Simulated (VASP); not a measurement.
# Al2GaN3 (I-4m2) in VASP: single point with r2SCAN

Aim: the single point of Al2GaN3 with r2SCAN.

Everything below comes from runs of VASP 6.6.1. Logs are shortened: lines on timing, memory, paths and dates and some standing lists are left out, and cuts for length are marked.

## (1) The cell of the first run

It takes space group I-4m2 (No. 119, tetragonal). Conventional cell: a = 3.123 Å, b = 3.123 Å, c = 13.212 Å, α = 90.00°, β = 90.00°, γ = 90.00°. Al (site symmetry 2mm) has 4 N at 1.89 to 1.90 Å within 2.5 Å. Within 2.5 Å of N (site symmetry 2mm) lie 2 Al at 1.89 Å and 2 Ga at 1.94 Å. N (site symmetry -4m2) has 4 Al at 1.90 Å within 2.5 Å. Ga (site symmetry -4m2) has 4 N at 1.94 Å within 2.6 Å.

## (2) Single point, r2SCAN

Input file POSCAR:

```
Al2GaN3
1.0
    0.0000000000     -3.1227258403      0.0000000000
    3.1227258403      0.0000000000      0.0000000000
   -1.5613629202      1.5613629202      6.6060511527
Al N Ga
2 3 1
Direct
    0.0017338260      0.0017338260      0.0034676520
    0.6649328407      0.6649328407      0.3298656814
    0.7455871459      0.2455871459      0.4911742918
    0.0833333333      0.5833333333      0.1666666667
    0.4210795208      0.9210795208      0.8421590415
    0.3333333333      0.3333333333      0.6666666667
```

Input file INCAR.step1:

```
SYSTEM = Al2GaN3
PREC = Accurate ; ENCUT = 520
ISMEAR = 0 ; SIGMA = 0.02
LREAL = .FALSE. ; LASPH = .TRUE.
NELM = 80 ; NBANDS = 26
GGA = PE ; ALGO = Normal
EDIFF = 1E-4 ; LWAVE = .TRUE.
LCHARG = .FALSE.
```

Input file INCAR.step2:

```
SYSTEM = Al2GaN3
PREC = Accurate ; ENCUT = 520
EDIFF = 1E-7 ; ISMEAR = 0
SIGMA = 0.02 ; LREAL = .FALSE.
LASPH = .TRUE. ; NELM = 80
ALGO = Normal ; ISIF = 2
LWAVE = .FALSE. ; LCHARG = .FALSE.
METAGGA = R2SCAN ; LMIXTAU = .TRUE.
NBANDS = 26 ; ISTART = 1
```

Input file KPOINTS:

```
Automatic mesh
0
G
  10 10 10
  0 0 0
```

Potentials or basis: VASP PAW PBE potentials, release 64 (Al, N, Ga_d).

The run is started by

```
$ cat potpaw_PBE.64/Al/POTCAR potpaw_PBE.64/N/POTCAR potpaw_PBE.64/Ga_d/POTCAR > POTCAR
$ cp INCAR.step1 INCAR
$ mpirun -np 1 vasp_std > vasp.out
$ cp INCAR.step2 INCAR
$ mpirun -np 1 vasp_std > vasp.out
```

OUTCAR:

```text
SYSTEM = Al2GaN3
   PREC = Accurate
   ENCUT = 520
   EDIFF = 1E-7
   ISMEAR = 0
   LREAL = .FALSE.
   LASPH = .TRUE.
   NELM = 80
   ISIF = 2
   METAGGA = R2SCAN
   ISTART = 1

 ion  position               nearest neighbor table
   1  0.002  0.002  0.003-   5 1.89   5 1.89   4 1.90   4 1.90   2 3.09   2 3.09   2 3.09   2 3.09
                             6 3.13   6 3.13   6 3.13   6 3.13
   2  0.665  0.665  0.330-   3 1.89   3 1.89   4 1.90   4 1.90   1 3.09   1 3.09   1 3.09   1 3.09
                             6 3.13   6 3.13   6 3.13   6 3.13
   3  0.746  0.246  0.491-   2 1.89   2 1.89   6 1.94   6 1.94
   4  0.083  0.583  0.167-   1 1.90   2 1.90   2 1.90   1 1.90
   5  0.421  0.921  0.842-   1 1.89   1 1.89   6 1.94   6 1.94
   6  0.333  0.333  0.667-   5 1.94   5 1.94   3 1.94   3 1.94   2 3.13   1 3.13   1 3.13   1 3.13
                             2 3.13   2 3.13   1 3.13   2 3.13

  LATTYP: Found a body centered tetragonal cell.
 ALAT       =     3.1227258403
 C/A-ratio  =     4.2309517329

  Lattice vectors:

 A1 = (  -1.5613629201,  -1.5613629202,  -6.6060511527)
 A2 = (   1.5613629202,   1.5613629201,  -6.6060511527)
 A3 = (   1.5613629201,  -1.5613629201,   6.6060511527)

Analysis of symmetry for initial positions (statically):
=====================================================================
 Subroutine PRICEL returns:
 Original cell was already a primitive cell.

 Routine SETGRP: Setting up the symmetry group for a
 body centered tetragonal supercell.

 Subroutine GETGRP returns: Found  8 space group operations
 (whereof  4 operations were pure point group operations)
 out of a pool of 16 trial point group operations.

The static configuration has the point symmetry C_2v.
 The point group associated with its full space group is D_2d.

Analysis of symmetry for dynamics (positions and initial velocities):
=====================================================================
 Subroutine PRICEL returns:
 Original cell was already a primitive cell.

 Routine SETGRP: Setting up the symmetry group for a
 body centered tetragonal supercell.

 Subroutine GETGRP returns: Found  8 space group operations
 (whereof  4 operations were pure point group operations)
 out of a pool of 16 trial point group operations.

The dynamic configuration has the point symmetry C_2v.
 The point group associated with its full space group is D_2d.

 Subroutine INISYM returns: Found  8 space group operations
 (whereof  4 operations are pure point group operations),
 and found     1 'primitive' translations

----------------------------------------------------------------------------------------

                                     Primitive cell

  volume of cell :      64.4184

  direct lattice vectors                    reciprocal lattice vectors
     0.000000000 -3.122725840  0.000000000     0.000000000 -0.320233044  0.075688182
     3.122725840  0.000000000  0.000000000     0.320233044  0.000000000  0.075688182
    -1.561362920  1.561362920  6.606051153     0.000000000  0.000000000  0.151376363

  length of vectors
     3.122725840  3.122725840  6.965315511     0.329056079  0.329056079  0.151376363

  position of ions in fractional coordinates (direct lattice)
     0.001733826  0.001733826  0.003467652
     0.664932841  0.664932841  0.329865681
     0.745587146  0.245587146  0.491174292
     0.083333333  0.583333333  0.166666667
     0.421079521  0.921079521  0.842159041
     0.333333333  0.333333333  0.666666667

  ion indices of the primitive-cell ions
   primitive index   ion index
                 1           1
                 2           2
                 3           3
                 4           4
                 5           5
                 6           6

----------------------------------------------------------------------------------------

 KPOINTS: Automatic mesh

Automatic generation of k-mesh.
 Grid dimensions read from file:
 generate k-points for:   10   10   10

 Generating k-lattice:

  Cartesian coordinates                     Fractional coordinates (reciprocal lattice)
     0.000000000 -0.032023304  0.007568818     0.100000000  0.000000000  0.000000000
     0.032023304  0.000000000  0.007568818     0.000000000  0.100000000  0.000000000
     0.000000000  0.000000000  0.015137636     0.000000000  0.000000000  0.100000000

  Length of vectors
     0.032905608  0.032905608  0.015137636

  Shift w.r.t. Gamma in fractional coordinates (k-lattice)
     0.000000000  0.000000000  0.000000000

 Subroutine IBZKPT returns following result:
 ===========================================

 Found    102 irreducible k-points:

 Following reciprocal coordinates:
            Coordinates               Weight
  0.000000  0.000000  0.000000      1.000000
  0.100000  0.000000 -0.000000      8.000000
  0.200000  0.000000 -0.000000      8.000000
  0.300000  0.000000 -0.000000      8.000000
  0.400000  0.000000 -0.000000      8.000000
  0.500000  0.000000  0.000000      4.000000
[... 16 lines left out ...]
  0.300000  0.300000 -0.000000      8.000000
  0.400000  0.300000 -0.000000     16.000000
 [... further k-points ...]
   k-points           NKPTS =    102   k-points in BZ     NKDIM =    102   number of bands    NBANDS=     26
   number of dos      NEDOS =    301   number of ions     NIONS =      6
   total plane-waves  NPLWV =  31104
   dimension x,y,z NGX =    24 NGY =   24 NGZ =   54
   dimension x,y,z NGXF=    48 NGYF=   48 NGZF=  108
   ions per type =               2   3   1
   NGX,Y,Z   is equivalent  to a cutoff of  12.78, 12.78, 12.89 a.u.
   NGXF,Y,Z  is equivalent  to a cutoff of  25.55, 25.55, 25.78 a.u.
 SYSTEM =  Al2GaN3
   PREC   = accura    normal or accurate (medium, high low for compatibility)
   ISTART =      1    job   : 0-new  1-cont  2-samecut
   ICHARG =      0    charge: 1-file 2-atom 10-const
   ISPIN  =      1    spin polarized calculation?
   LNONCOLLINEAR =      F non collinear calculations
   LSORBIT =      F    spin-orbit coupling
   LASPH  =      T    aspherical Exc in radial PAW
   ENCUT  =  520.0 eV  38.22 Ry    6.18 a.u.   5.81  5.81 12.95*2*pi/ulx,y,z
   NELM   =     80;   NELMIN=  2; NELMDL=  0     # of ELM steps
   EDIFF  = 0.1E-06   stopping-criterion for ELM
   LREAL  =      F    real-space projection
   EDIFFG = 0.1E-05   stopping-criterion for IOM
   NSW    =      0    number of steps for IOM
   IBRION =     -1    ionic relax: 0-MD 1-quasi-New 2-CG
   NFREE  =      0    steps in history (QN), initial steepest desc. (CG)
   ISIF   =      2    stress and relaxation
   ISYM   =      2    0-nonsym 1-usesym 2-fastsym
   POTIM  = 0.5000    time-step for ionic-motion
   TEBEG  =    0.0;   TEEND  =   0.0 temperature during run
   PSTRESS=    0.0 pullay stress
   NELECT =      34.0000    total number of electrons
   NUPDOWN=      -1.0000    fix difference up-down
   EMIN   =  10.00;   EMAX   =-10.00  energy-range for DOS
   EFERMI =   0.00;   METHOD = LEGACY
   ISMEAR =     0;   SIGMA  =   0.02  broadening in eV -4-tet -1-fermi 0-gaus
   EFERMI_NEDOS =   21; number of points for ismear=-14 and -15
   IALGO  =     38    algorithm
   IMIX   =      4    mixing-type and parameters
     AMIX     =   0.40;   BMIX     =  1.00
     AMIX_MAG =   1.60;   BMIX_MAG =  1.00
  volume/ion in A,a.u.               =      10.74        72.45
  Fermi-wavevector in a.u.,A,eV,Ry     =   1.323014  2.500135 23.815192  1.750367
  Thomas-Fermi vector in A             =   2.452653
   LORBIT       =      0    0 simple, 1 ext, 2 COOP (PROOUT), +10 PAW based schemes
   METAGGA = R2SCAN    functional components
   LHFCALC =     F    Hartree Fock is set to
   AEXX    =    0.0000 exact exchange contribution
   IVDW    =     0    specifies the selected vdW correction
   LEPSILON=     F    determine dielectric tensor
   LRPA    =     F    only Hartree local field effects (RPA)
 non-spin polarized calculation
 Gauss-broadening in eV      SIGMA  =   0.02
  energy-cutoff  :      520.00
  volume of cell :       64.42
 maximum number of plane-waves:      1756
   NGX = 11   NGY = 11   NGZ = 25

 number of electron      34.0000009 magnetization

 Free energy of the ion-electron system (eV)
  ---------------------------------------------------
  ext. energy  EPLUGINS =         0.00000000
  ---------------------------------------------------
  free energy    TOTEN  =       -60.24731486 eV

  energy without entropy =      -60.24731486  energy(sigma->0) =      -60.24731486

 E-fermi :   5.6573     XC(G=0): -11.8624

 val. band max:        5.5281712022   @ k =   0.0000   0.0000   0.0000
 cond. band min:       9.3244547741   @ k =   0.0000   0.0000   0.0000
 fundamental gap:      3.7962835719
 Fermi energy:         5.6572714662

 k-point     1 :       0.0000    0.0000    0.0000
  band No.  band energies     occupation
      1     -10.6307      2.00000
      2      -9.4779      2.00000
      3      -8.7595      2.00000
      4      -7.6824      2.00000
      5      -7.6823      2.00000
      6      -7.5760      2.00000
[... 18 lines left out ...]
     25      17.9497      0.00000
     26      18.1521      0.00000

 k-point     2 :       0.1000    0.0000   -0.0000
  band No.  band energies     occupation
      1     -10.5368      2.00000
      2      -9.4682      2.00000
      3      -8.7285      2.00000
      4      -7.6804      2.00000
      5      -7.6670      2.00000
      6      -7.5711      2.00000
[... 18 lines left out ...]
     25      18.0385      0.00000
     26      18.2622      0.00000

 k-point     3 :       0.2000    0.0000   -0.0000
  band No.  band energies     occupation
      1     -10.2731      2.00000
      2      -9.4358      2.00000
      3      -8.6636      2.00000
      4      -7.6752      2.00000
      5      -7.6070      2.00000
      6      -7.5454      2.00000
[... 572 lines left out ...]
 k-point    23 :       0.3000    0.3000   -0.0000
  band No.  band energies     occupation
      1      -9.3868      2.00000
      2      -9.2522      2.00000
      3      -8.3441      2.00000
      4      -7.6369      2.00000
      5      -7.5845      2.00000
      6      -7.5171      2.00000
[... 18 lines left out ...]
     25      17.5200      0.00000
     26      18.4496      0.00000

 k-point    24 :       0.4000    0.3000   -0.0000
  band No.  band energies     occupation
      1      -9.2400      2.00000
      2      -9.1658      2.00000
      3      -8.1974      2.00000
      4      -7.6123      2.00000
      5      -7.6027      2.00000
      6      -7.5030      2.00000
[... 18 lines left out ...]
     25      17.7206      0.00000
     26      18.5625      0.00000

 [... further k-points ...]

------------------------ aborting loop because EDIFF is reached ----------------------------------------

  FORCE on cell =-STRESS in cart. coord.  units (eV):
  Direction    XX          YY          ZZ          XY          YZ          ZX
  --------------------------------------------------------------------------------------
  -------------------------------------------------------------------------------------
  Total        0.0399065      0.0399065      0.0327875     -0.0000000      0.0000000     -0.0000000
  in kB        0.9925325      0.9925325      0.8154734     -0.0000000      0.0000000     -0.0000000
  external PRESSURE =       0.9335128 kB  Pullay stress =       0.0000000 kB

 VOLUME and BASIS-vectors are now :
 -----------------------------------------------------------------------------
  energy-cutoff  :      520.00
  volume of cell :       64.42
      direct lattice vectors                 reciprocal lattice vectors
     0.000000000 -3.122725840  0.000000000     0.000000000 -0.320233044  0.075688182
     3.122725840  0.000000000  0.000000000     0.320233044  0.000000000  0.075688182
    -1.561362920  1.561362920  6.606051153     0.000000000  0.000000000  0.151376363

 POSITION                                       TOTAL-FORCE (eV/Angst)
 -----------------------------------------------------------------------------------
     -0.00000      0.00000      0.02291        -0.000000      0.000000      0.002180
      1.56136     -1.56136      2.17911         0.000000     -0.000000     -0.002180
     -0.00000     -1.56136      3.24472         0.000000     -0.000000     -0.093311
      1.56136      0.00000      1.10101        -0.000000      0.000000     -0.000000
      1.56136     -0.00000      5.56335        -0.000000      0.000000      0.093311
     -0.00000      0.00000      4.40403        -0.000000      0.000000     -0.000000
 -----------------------------------------------------------------------------------
    total drift:                               -0.001210     -0.001210      0.000001

  FREE ENERGIE OF THE ION-ELECTRON SYSTEM (eV)
  ---------------------------------------------------
  free  energy   TOTEN  =       -60.2473148609 eV

  energy  without entropy=      -60.2473148609  energy(sigma->0) =      -60.24731486
```

Run time: 13 min. Hardware: 1 thread of Intel Xeon 8259CL, shared host; peak memory 0.29 GiB.

What came out:

```yaml
Free_energy: -60.2473 eV
Pressure: 0.1 GPa
Largest_force: 0.093 eV/Å
Band_gap_on_the_k_mesh: 3.80 eV
```

Forces on the atoms (eV/Å):
```
Al   0.000  0.000  0.002
Al   0.000  0.000 -0.002
N    0.000  0.000 -0.093
N    0.000  0.000  0.000
N    0.000  0.000  0.093
Ga   0.000  0.000  0.000
```

Levels at points of the mesh, in eV from the valence-band top:
| k point | band 15 | band 16 | band 17 | band 18 | band 19 | band 20 |
| --- | --- | --- | --- | --- | --- | --- |
| (0.00, 0.00, 0.00) | -0.13 | 0.00 | 0.00 | 3.80 | 5.20 | 5.36 |
| (0.50, 0.00, 0.00) | -0.88 | -0.70 | -0.46 | 6.65 | 7.91 | 8.75 |
| (0.50, 0.50, 0.00) | -2.84 | -2.19 | -2.16 | 3.81 | 5.80 | 5.91 |
| (0.00, 0.00, 0.50) | -0.94 | -0.40 | -0.40 | 3.95 | 5.44 | 6.01 |

Caveat: the PAW data sets were made with another functional, which shifts forces and pressure a little.
